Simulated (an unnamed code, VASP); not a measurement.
## One calculation of Co, two programs

```
Co
1.0
     2.51197    0.00000    0.00000
    -1.25599    2.17543    0.00000
     0.00000    0.00000    8.14666
Co
4
Direct
  0.00000 0.00000 0.00000
  0.00000 0.00000 0.50000
  0.33333 0.66667 0.25000
  0.66667 0.33333 0.75000
```

Alike in both runs: functional revPBE; k mesh 14 × 14 × 4; occupations fermi-dirac, width 0.05 eV; collinear spin.

The unnamed code relaxed the structure, and its values are those at the end. VASP's run is a single point on that final structure, the one shown.

|  | VASP | unnamed code |
| --- | --- | --- |
| version | VASP 6.6.1 | unnamed code |
| potentials or method | VASP PAW PBE potentials, release 64 (Co) | plane waves (420 eV) with PAW, scalar-relativistic |
| plane-wave cutoff (eV) | 520 | 420 |
| valence electrons in the cell | 36 | 68 |

```csv
,VASP,unnamed code,unnamed code less VASP
pressure (GPa),-0.6,0.0,+0.64
net moment per atom (μB),1.67,1.68,+0.013
size of the moment on the site where the two differ most (μB),1.70,1.77,+0.068
```

VASP's potentials were made for PBE, not for revPBE. Site moments also hang on the region over which each program counts them. VASP's potentials hold 36 valence electrons a cell and the unnamed code's 68, so a difference there can come from the potentials and not from the codes.
